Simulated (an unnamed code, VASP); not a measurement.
# Ag in VASP and in the unnamed code

File INCAR:

```
SYSTEM = Ag
PREC = Accurate
ENCUT = 500
EDIFF = 1E-6
ISMEAR = -1
SIGMA = 0.1
LREAL = .FALSE.
LASPH = .TRUE.
NELM = 120
ALGO = Normal
ISIF = 2
LWAVE = .FALSE.
LCHARG = .TRUE.
GGA = PE
LELF = .TRUE.
LVHAR = .TRUE.
NBANDS = 18
GGA_COMPAT = .FALSE.
```

Contents of KPOINTS:

```
regular mesh
0
G
  16 16 8
  0 0 0
```

The input POSCAR:

```
Ag
1.0
   -1.9853249005      1.6317042375      1.4570303414
    1.6317042375     -1.9853249005      1.4570303414
    3.7789905951      3.7789905951     -2.1046872333
Ag
2
Direct
    0.9581320990      0.0418679010      1.0000000000
    0.7918679010      0.2081320990      0.5000000000
```

Input for the unnamed code:

```yaml
crystal:
  lattice:
    - [-1.9853249005, 1.6317042375, 1.4570303414]
    - [1.6317042375, -1.9853249005, 1.4570303414]
    - [3.7789905951, 3.7789905951, -2.1046872333]
  atoms:
    - { symbol: Ag, position: [0.958132099, 0.041867901, 1.0] }
    - { symbol: Ag, position: [0.791867901, 0.208132099, 0.5] }
hamiltonian:
  xc: pbe
  pseudopotentials:
    kind: paw
    paw:
      Ag: "pseudopotentials/Ag.paw"
basis:
  ecutwfc: 420
  fft_grid_basis: typed
kpoints:
  mp_grid: { grid: [16, 16, 8], shift: [0, 0, 0] }
magnetization:
  spin_polarized: false
scf:
  occupations: { method: fermi_dirac, width: 0.1 }
  lower_state_search: "off"
output:
  stress: true
```

Alike in both runs: task single point; functional PBE; k mesh 16 × 16 × 8; occupations fermi-dirac, width 0.1 eV; no spin polarisation.

|  | VASP | unnamed code |
| --- | --- | --- |
| version | VASP 6.6.1 | unnamed code |
| potentials or method | VASP PAW PBE potentials, release 64 (Ag) | plane waves (420 eV) with PAW, scalar-relativistic |
| plane-wave cutoff (eV) | 500 | 420 |
| valence electrons in the cell | 22 | 38 |

```csv
,VASP,unnamed code,unnamed code less VASP
pressure (GPa),-3.0,-3.0,+0.04
"traceless stress, the component that is largest in VASP (GPa)",-0.44,-0.44,+0.001
```

VASP's potentials hold 22 valence electrons a cell and the unnamed code's 38, so a difference there can come from the potentials and not from the codes.

Run times:

- unnamed code: 32 s of wall time on 1 thread of an Intel Xeon Platinum 8259CL (Skylake/Cascade Lake), started by `dft run input.yaml --threads 1 --pin off --max-ram 3584MiB --backend cpu --events-out ev --progress --plain --runs-dir out`.

Each run was timed once on a shared host, so it is rough. A run may also have computed things that aren't shown. The unnamed code was a development build. These times show the scale of the cost.
